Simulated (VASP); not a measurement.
# WC (P1) in VASP: a series of runs

Runs on WC. Level: PBE. Tasks: single point.

All numbers are computed with VASP 6.6.1; they aren't measurements. Logs are shortened: lines on timing, memory, paths and dates and some standing lists are left out, and cuts for length are marked.

## 1. The cell of the first run

The typed cell holds 2 atoms: a = 2.818 Å, b = 2.949 Å, c = 2.955 Å, α = 92.20°, β = 88.44°, γ = 118.54°.

## 2. Single point, PBE

INCAR reads:

```
  PREC = Accurate
  ENCUT = 1300
  EDIFF = 1E-6
  ISMEAR = -1
  SIGMA = 0.1
  LREAL = F
  LASPH = T
  NELM = 120
  ALGO = Normal
  ISIF = 2
  LWAVE = F
  LCHARG = F
  GGA = PE
  NBANDS = 16
  GGA_COMPAT = F
```

KPOINTS reads:

```
Automatic mesh
0
Gamma
  8 8 7
```

POSCAR reads:

```
WC
1.0
    2.8177400000      0.0002800000      0.0398600000
   -1.4086300000      2.5900600000     -0.0575100000
    0.0389000000     -0.0423500000      2.9543600000
W C
1 1
Direct
    0.0075795337      0.0135023154     -0.0013130815
    0.6785300000      0.3358700000      0.4501900000
```

Potentials or basis: VASP PAW PBE potentials, release 64 (W_sv, C_h).

Started as:

```
$ cat potpaw_PBE.64/W_sv/POTCAR potpaw_PBE.64/C_h/POTCAR > POTCAR
$ mpirun -np 1 vasp_std > vasp.out
```

OUTCAR:

```text
PREC = Accurate
   ENCUT = 1300
   EDIFF = 1E-6
   ISMEAR = -1
   LREAL = F
   LASPH = T
   NELM = 120
   ISIF = 2
   GGA = PE

 ion  position               nearest neighbor table
   1  0.008  0.014  0.999-   2 2.05   2 2.14   2 2.24   2 2.31   2 2.33   2 2.35
   2  0.679  0.336  0.450-   1 2.05   1 2.14   1 2.24   1 2.31   1 2.33   1 2.35

  LATTYP: Found a triclinic cell.
 ALAT       =     6.5026606618
 B/A-ratio  =     0.6380289245
 C/A-ratio  =     1.4579289793
 COS(alpha) =     0.0067254154
 COS(beta)  =     0.5965852290
 COS(gamma) =     0.8021071331

  Lattice vectors:

 A1 = (   1.3308300000,  -2.5053600000,  -5.8512100000)
 A2 = (  -1.4480100000,  -2.5479900000,  -2.9367100000)
 A3 = (   6.9667900000,   2.6756000000,  -5.8466500000)

Analysis of symmetry for initial positions (statically):
=====================================================================
 Subroutine PRICEL returns:
 Original cell was already a primitive cell.

 Routine SETGRP: Setting up the symmetry group for a
 triclinic supercell.

 Subroutine GETGRP returns: Found  1 space group operations
 (whereof  1 operations were pure point group operations)
 out of a pool of  2 trial point group operations.

The static configuration has the point symmetry C_1 .

Analysis of symmetry for dynamics (positions and initial velocities):
=====================================================================
 Subroutine PRICEL returns:
 Original cell was already a primitive cell.

 Routine SETGRP: Setting up the symmetry group for a
 triclinic supercell.

 Subroutine GETGRP returns: Found  1 space group operations
 (whereof  1 operations were pure point group operations)
 out of a pool of  2 trial point group operations.

The dynamic configuration has the point symmetry C_1 .

 Subroutine INISYM returns: Found  1 space group operations
 (whereof  1 operations are pure point group operations),
 and found     1 'primitive' translations

----------------------------------------------------------------------------------------

                                     Primitive cell

  volume of cell :      21.5539

  direct lattice vectors                    reciprocal lattice vectors
     2.817740000  0.000280000  0.039860000     0.354902145  0.192974739 -0.001906746
    -1.408630000  2.590060000 -0.057510000    -0.000116698  0.386150917  0.005536912
     0.038900000 -0.042350000  2.954360000    -0.004790584  0.004913269  0.338616293

  length of vectors
     2.818021931  2.948890754  2.954919583     0.403978239  0.386190629  0.338685818

  position of ions in fractional coordinates (direct lattice)
     0.007579534  0.013502315  0.998686918
     0.678530000  0.335870000  0.450190000

  ion indices of the primitive-cell ions
   primitive index   ion index
                 1           1
                 2           2

----------------------------------------------------------------------------------------

 KPOINTS: Automatic mesh

Automatic generation of k-mesh.
 Grid dimensions read from file:
 generate k-points for:    8    8    7

 Generating k-lattice:

  Cartesian coordinates                     Fractional coordinates (reciprocal lattice)
     0.044362768  0.024121842 -0.000238343     0.125000000 -0.000000000  0.000000000
    -0.000014587  0.048268865  0.000692114     0.000000000  0.125000000  0.000000000
    -0.000684369  0.000701896  0.048373756     0.000000000 -0.000000000  0.142857143

  Length of vectors
     0.050497280  0.048273829  0.048383688

  Shift w.r.t. Gamma in fractional coordinates (k-lattice)
     0.000000000  0.000000000  0.000000000

 Subroutine IBZKPT returns following result:
 ===========================================

 Found    226 irreducible k-points:

 Following reciprocal coordinates:
            Coordinates               Weight
  0.000000  0.000000  0.000000      1.000000
  0.125000 -0.000000  0.000000      2.000000
  0.250000 -0.000000  0.000000      2.000000
  0.375000 -0.000000  0.000000      2.000000
  0.500000 -0.000000  0.000000      1.000000
 -0.000000  0.125000  0.000000      2.000000
[... 16 lines left out ...]
  0.125000  0.375000  0.000000      2.000000
  0.250000  0.375000  0.000000      2.000000
 [... further k-points ...]
   k-points           NKPTS =    226   k-points in BZ     NKDIM =    226   number of bands    NBANDS=     16
   number of dos      NEDOS =    301   number of ions     NIONS =      2
   total plane-waves  NPLWV =  46656
   dimension x,y,z NGX =    36 NGY =   36 NGZ =   36
   dimension x,y,z NGXF=    72 NGYF=   72 NGZF=   72
   ions per type =               1   1
   NGX,Y,Z   is equivalent  to a cutoff of  21.24, 20.30, 20.25 a.u.
   NGXF,Y,Z  is equivalent  to a cutoff of  42.48, 40.59, 40.51 a.u.
 SYSTEM =  unknown system
   PREC   = accura    normal or accurate (medium, high low for compatibility)
   ISTART =      0    job   : 0-new  1-cont  2-samecut
   ICHARG =      2    charge: 1-file 2-atom 10-const
   ISPIN  =      1    spin polarized calculation?
   LNONCOLLINEAR =      F non collinear calculations
   LSORBIT =      F    spin-orbit coupling
   LASPH  =      T    aspherical Exc in radial PAW
   ENCUT  = 1300.0 eV  95.55 Ry    9.77 a.u.   8.28  8.67  8.69*2*pi/ulx,y,z
   NELM   =    120;   NELMIN=  2; NELMDL= -5     # of ELM steps
   EDIFF  = 0.1E-05   stopping-criterion for ELM
   LREAL  =      F    real-space projection
   EDIFFG = 0.1E-04   stopping-criterion for IOM
   NSW    =      0    number of steps for IOM
   IBRION =     -1    ionic relax: 0-MD 1-quasi-New 2-CG
   NFREE  =      0    steps in history (QN), initial steepest desc. (CG)
   ISIF   =      2    stress and relaxation
   ISYM   =      2    0-nonsym 1-usesym 2-fastsym
   POTIM  = 0.5000    time-step for ionic-motion
   TEBEG  =    0.0;   TEEND  =   0.0 temperature during run
   PSTRESS=    0.0 pullay stress
   NELECT =      18.0000    total number of electrons
   NUPDOWN=      -1.0000    fix difference up-down
   EMIN   =  10.00;   EMAX   =-10.00  energy-range for DOS
   EFERMI =   0.00;   METHOD = LEGACY
   ISMEAR =    -1;   SIGMA  =   0.10  broadening in eV -4-tet -1-fermi 0-gaus
   EFERMI_NEDOS =   21; number of points for ismear=-14 and -15
   IALGO  =     38    algorithm
   IMIX   =      4    mixing-type and parameters
     AMIX     =   0.40;   BMIX     =  1.00
     AMIX_MAG =   1.60;   BMIX_MAG =  1.00
  volume/ion in A,a.u.               =      10.78        72.73
  Fermi-wavevector in a.u.,A,eV,Ry     =   1.541666  2.913326 32.337418  2.376733
  Thomas-Fermi vector in A             =   2.647579
   LORBIT       =      0    0 simple, 1 ext, 2 COOP (PROOUT), +10 PAW based schemes
   GGA     = PE    functional components
   LHFCALC =     F    Hartree Fock is set to
   AEXX    =    0.0000 exact exchange contribution
   IVDW    =     0    specifies the selected vdW correction
   LEPSILON=     F    determine dielectric tensor
   LRPA    =     F    only Hartree local field effects (RPA)
 non-spin polarized calculation
  energy-cutoff  :     1300.00
  volume of cell :       21.55
 maximum number of plane-waves:      2311
 NGX is ok and might be reduce to    36

 number of electron      18.0000000 magnetization

 Free energy of the ion-electron system (eV)
  ---------------------------------------------------
  ext. energy  EPLUGINS =         0.00000000
  ---------------------------------------------------
  free energy    TOTEN  =       -22.15409461 eV

  energy without entropy =      -22.14691169  energy(sigma->0) =      -22.15050315

 E-fermi :  10.9326     XC(G=0): -13.6131

 val. band max:       10.8711416254   @ k =   0.0000   0.0000   0.0000
 cond. band min:      10.9690145185   @ k =   0.0000  -0.0000   0.1429
 fundamental gap:      0.0978728931
 Fermi energy:        10.9325815376

 k-point     1 :       0.0000    0.0000    0.0000
  band No.  band energies     occupation
      1     -63.1773      2.00000
      2     -27.2489      2.00000
      3     -27.0949      2.00000
      4     -26.9638      2.00000
      5      -3.2705      2.00000
      6       6.4131      2.00000
[... 8 lines left out ...]
     15      24.1955      0.00000
     16      26.9311      0.00000

 k-point     2 :       0.1250   -0.0000    0.0000
  band No.  band energies     occupation
      1     -63.1676      2.00000
      2     -27.2320      2.00000
      3     -27.1498      2.00000
      4     -27.0729      2.00000
      5      -2.8634      2.00000
      6       6.5450      2.00000
[... 8 lines left out ...]
     15      24.0714      0.00000
     16      27.6525      0.00000

 k-point     3 :       0.2500   -0.0000    0.0000
  band No.  band energies     occupation
      1     -63.1440      2.00000
      2     -27.4385      2.00000
      3     -27.1932      2.00000
      4     -27.1671      2.00000
      5      -1.8011      2.00000
      6       5.6233      2.00000
[... 8 lines left out ...]
     15      24.7658      0.00000
     16      28.0866      0.00000

 k-point     4 :       0.3750   -0.0000    0.0000
  band No.  band energies     occupation
      1     -63.1204      2.00000
      2     -27.7407      2.00000
      3     -27.2480      2.00000
      4     -27.1394      2.00000
      5      -0.5356      2.00000
      6       4.5677      2.00000
[... 8 lines left out ...]
     15      25.1522      0.00000
     16      27.2655      0.00000
[... 324 lines left out ...]
 k-point    22 :       0.0000    0.3750    0.0000
  band No.  band energies     occupation
      1     -63.1367      2.00000
      2     -27.7118      2.00000
      3     -27.1664      2.00000
      4     -27.0860      2.00000
      5      -0.7986      2.00000
      6       4.4838      2.00000
[... 8 lines left out ...]
     15      24.6627      0.00000
     16      26.4254      0.00000

 k-point    23 :       0.1250    0.3750    0.0000
  band No.  band energies     occupation
      1     -63.1269      2.00000
      2     -27.7514      2.00000
      3     -27.2069      2.00000
      4     -27.1477      2.00000
      5      -0.1362      2.00000
      6       4.2798      2.00000
[... 8 lines left out ...]
     15      24.2967      0.00000
     16      27.1502      0.00000

 k-point    24 :       0.2500    0.3750    0.0000
  band No.  band energies     occupation
      1     -63.1152      2.00000
      2     -27.6732      2.00000
      3     -27.4590      2.00000
      4     -27.1272      2.00000
      5       0.5169      2.00000
      6       4.5538      2.00000
[... 8 lines left out ...]
     15      24.8220      0.00000
     16      27.5992      0.00000

 [... further k-points ...]
[... 5 lines left out ...]
  --------------------------------------------------------------------------------------
  -------------------------------------------------------------------------------------
  Total        3.2205214     -1.5326750     -2.7213457     -0.3921017      1.5385289     -1.3051931
  in kB      239.3924321   -113.9289995   -202.2869828    -29.1462682    114.3641392    -97.0194879
  external PRESSURE =     -25.6078501 kB  Pullay stress =       0.0000000 kB

 VOLUME and BASIS-vectors are now :
 -----------------------------------------------------------------------------
  energy-cutoff  :     1300.00
  volume of cell :       21.55
      direct lattice vectors                 reciprocal lattice vectors
     2.817740000  0.000280000  0.039860000     0.354902145  0.192974739 -0.001906746
    -1.408630000  2.590060000 -0.057510000    -0.000116698  0.386150917  0.005536912
     0.038900000 -0.042350000  2.954360000    -0.004790584  0.004913269  0.338616293

 POSITION                                       TOTAL-FORCE (eV/Angst)
 -----------------------------------------------------------------------------------
      0.04119     -0.00732      2.95001         0.734545     -0.799811     -1.707242
      1.45632      0.85105      1.33775        -0.734545      0.799811      1.707242
 -----------------------------------------------------------------------------------
    total drift:                               -0.000031     -0.000002      0.000477

  FREE ENERGIE OF THE ION-ELECTRON SYSTEM (eV)
  ---------------------------------------------------
  free  energy   TOTEN  =       -22.1540946138 eV

  energy  without entropy=      -22.1469116878  energy(sigma->0) =      -22.15050315
```

Wall time 2.8 min (1 thread of Intel Xeon Platinum 8259CL at 2.50GHz (Skylake/Cascade Lake), shared host); peak memory 0.44 GiB.

Results:

```
Free energy            : -22.1541 eV
Pressure               : -2.6 GPa
Largest force          : 2.023 eV/Å
Band gap on the k mesh : zero (bands 9 and 10 overlap by 0.49 eV)
```

Forces on the atoms (eV/Å):
```
W    0.735 -0.800 -1.707
C   -0.735  0.800  1.707
```

Caveat: the stress differs along the axes, from -20 to 24 GPa; spin-orbit coupling is left out, which moves the levels of the heavy elements; forces of over 1 eV/Å act on the atoms, so gaps and moduli don't describe the material at rest.

## 3. Single point, PBE

INCAR reads:

```
SYSTEM = WC
PREC     = Accurate       ! precision mode
ENCUT    = 1300           ! plane-wave cutoff, eV
EDIFF    = 1E-6           ! SCF threshold, eV
ISMEAR   = -1             ! smearing method
SIGMA    = 0.1            ! smearing width, eV
LREAL    = .False.        ! projectors in reciprocal space
LASPH    = .True.         ! aspherical terms in the spheres
NELM     = 120            ! most SCF steps
ALGO     = Normal         ! electronic algorithm
ISIF     = 2              ! what is computed and relaxed
LWAVE    = .False.        ! write WAVECAR
LCHARG   = .False.        ! write CHGCAR
GGA      = PE             ! functional
NBANDS   = 16             ! bands
GGA_COMPAT= .False.
```

KPOINTS reads:

```
Automatic mesh
0
Gamma
  8 8 7
  0 0 0
```

Edit POSCAR of step 2 so:

```diff
@@ -8,3 +8,3 @@
 Direct
-    0.0075795337      0.0135023154     -0.0013130815
+    0.0075318651      0.0136407382      0.0071523259
     0.6785300000      0.3358700000      0.4501900000
```

Potentials or basis: VASP PAW PBE potentials, release 64 (W_sv, C_h).

Started as:

```
$ cat potpaw_PBE.64/W_sv/POTCAR potpaw_PBE.64/C_h/POTCAR > POTCAR
$ mpirun -np 1 vasp_std > vasp.out
```

Wall time 11 min (1 thread of AMD EPYC, shared host); peak memory 0.41 GiB.

Results (log left out):

```
Free energy            : -22.1072 eV
Pressure               : -0.9 GPa
Largest force          : 2.368 eV/Å
Band gap on the k mesh : zero (bands 9 and 10 overlap by 0.49 eV)
```

Forces on the atoms (eV/Å):
```
W    0.792 -0.876 -2.053
C   -0.792  0.876  2.053
```

Stress tensor (GPa, compression positive):
```
 25.59  -3.31  -9.93
 -3.31 -10.47  12.13
 -9.93  12.13 -17.89
```

Levels at points of the mesh, in eV from the Fermi level:
| k point | band 5 | band 6 | band 7 | band 8 | band 9 | band 10 | band 11 | band 12 | band 13 | band 14 |
| --- | --- | --- | --- | --- | --- | --- | --- | --- | --- | --- |
| (0.00, 0.00, 0.00) | -14.22 | -4.61 | -3.66 | -2.66 | 0.05 | 2.59 | 2.90 | 5.26 | 5.80 | 6.51 |
| (0.50, 0.00, 0.00) | -10.86 | -6.80 | -4.02 | -3.24 | -0.79 | 2.15 | 4.21 | 5.22 | 5.66 | 9.66 |
| (0.00, 0.50, 0.00) | -11.17 | -6.93 | -4.26 | -3.14 | -0.42 | 2.74 | 4.53 | 4.91 | 5.75 | 9.37 |
| (0.50, 0.50, 0.00) | -10.76 | -6.88 | -3.93 | -3.43 | -0.72 | 2.19 | 4.11 | 5.17 | 5.51 | 10.04 |

Caveat: the stress differs along the axes, from -18 to 26 GPa; spin-orbit coupling is left out, which moves the levels of the heavy elements; forces of over 1 eV/Å act on the atoms, so gaps and moduli don't describe the material at rest.

## 4. Single point, PBE

This run uses another cell than the first one, of 10.72 Å³/atom.

INCAR reads:

```
ALGO = Normal ; EDIFF = 1E-6
ENCUT = 1300 ; GGA = PE
GGA_COMPAT = False ; ISIF = 2
ISMEAR = -1 ; LASPH = True
LCHARG = True ; LELF = True
LREAL = False ; LVHAR = True
LWAVE = False ; NBANDS = 16
NELM = 120 ; PREC = Accurate
SIGMA = 0.1
```

KPOINTS reads:

```
k-points
0
Gamma
  8 8 7
```

POSCAR reads:

```
WC
1.0
    2.8130359178      0.0002795326      0.0397934556
   -1.4062783596      2.5857360187     -0.0574139898
    0.0388350583     -0.0422792987      2.9494278372
W C
1 1
Direct
    0.0075700000      0.0135300000      0.0003800000
    0.6785300000      0.3358700000      0.4501900000
```

Started as:

```
$ cat potpaw_PBE.64/W_sv/POTCAR potpaw_PBE.64/C_h/POTCAR > POTCAR
$ mpirun -np 1 vasp_std > vasp.out
```

Run time: 2.7 min. Hardware: 1 thread of Intel Xeon Platinum 8375C at 2.90GHz (Ice Lake), shared host; peak memory 0.44 GiB.

The run converged. Its results:

| Property | Result |
| --- | --- |
| Free energy | -22.1462 eV |
| Pressure | -0.4 GPa |
| Largest force | 2.140 eV/Å |
| Band gap on the k mesh | zero (bands 9 and 10 overlap by 0.50 eV) |

Forces on the atoms (eV/Å):
```
W    0.757 -0.835 -1.819
C   -0.757  0.835  1.819
```

Stress tensor (GPa, compression positive):
```
 26.39  -3.07  -9.91
 -3.07  -9.68  11.76
 -9.91  11.76 -17.98
```

Levels at points of the mesh, in eV from the Fermi level:
| k point | band 5 | band 6 | band 7 | band 8 | band 9 | band 10 | band 11 | band 12 | band 13 | band 14 |
| --- | --- | --- | --- | --- | --- | --- | --- | --- | --- | --- |
| (0.00, 0.00, 0.00) | -14.24 | -4.57 | -3.63 | -2.62 | -0.04 | 2.66 | 2.95 | 5.25 | 5.77 | 6.54 |
| (0.50, 0.00, 0.00) | -10.85 | -6.81 | -4.03 | -3.28 | -0.70 | 2.10 | 4.25 | 5.30 | 5.82 | 9.59 |
| (0.00, 0.50, 0.00) | -11.16 | -6.93 | -4.24 | -3.21 | -0.32 | 2.69 | 4.57 | 4.97 | 5.91 | 9.30 |
| (0.50, 0.50, 0.00) | -10.74 | -6.90 | -3.97 | -3.44 | -0.64 | 2.15 | 4.15 | 5.25 | 5.70 | 9.96 |

Caveat: the stress differs along the axes, from -18 to 26 GPa; spin-orbit coupling is left out, which moves the levels of the heavy elements; forces of over 1 eV/Å act on the atoms, so gaps and moduli don't describe the material at rest.

## 5. Summary

| cell | gap on the mesh (eV) | pressure (GPa) | largest force (eV/Å) |
| --- | --- | --- | --- |
| a = 2.818, b = 2.949, c = 2.955 Å, angles 92.2, 88.4, 118.5°, 2 atoms, atomic positions A | none | -2.6 | 2.02 |
| a = 2.818, b = 2.949, c = 2.955 Å, angles 92.2, 88.4, 118.5°, 2 atoms, atomic positions B | none | -0.9 | 2.37 |
| a = 2.813, b = 2.944, c = 2.950 Å, angles 92.2, 88.4, 118.5°, 2 atoms, atomic positions C | none | -0.4 | 2.14 |

Alike in all rows: task single point; level PBE; potentials or basis VASP PAW PBE potentials, release 64 (W_sv, C_h); no spin polarisation; k mesh 8 × 8 × 7; cutoff (eV) 1300; smearing fermi-dirac 0.1 eV.

Caveats: spin-orbit coupling is left out, which moves the levels of the heavy elements; forces of over 1 eV/Å act on the atoms, so gaps and moduli don't describe the material at rest; the stress differs along the axes, from -18 to 26 GPa (at least some runs); the stress differs along the axes, from -20 to 24 GPa (at least some runs).

Absolute energies hang on the potentials; compare differences alone.

The gap in the log of VASP goes by the Fermi energy; the results here count the filled bands.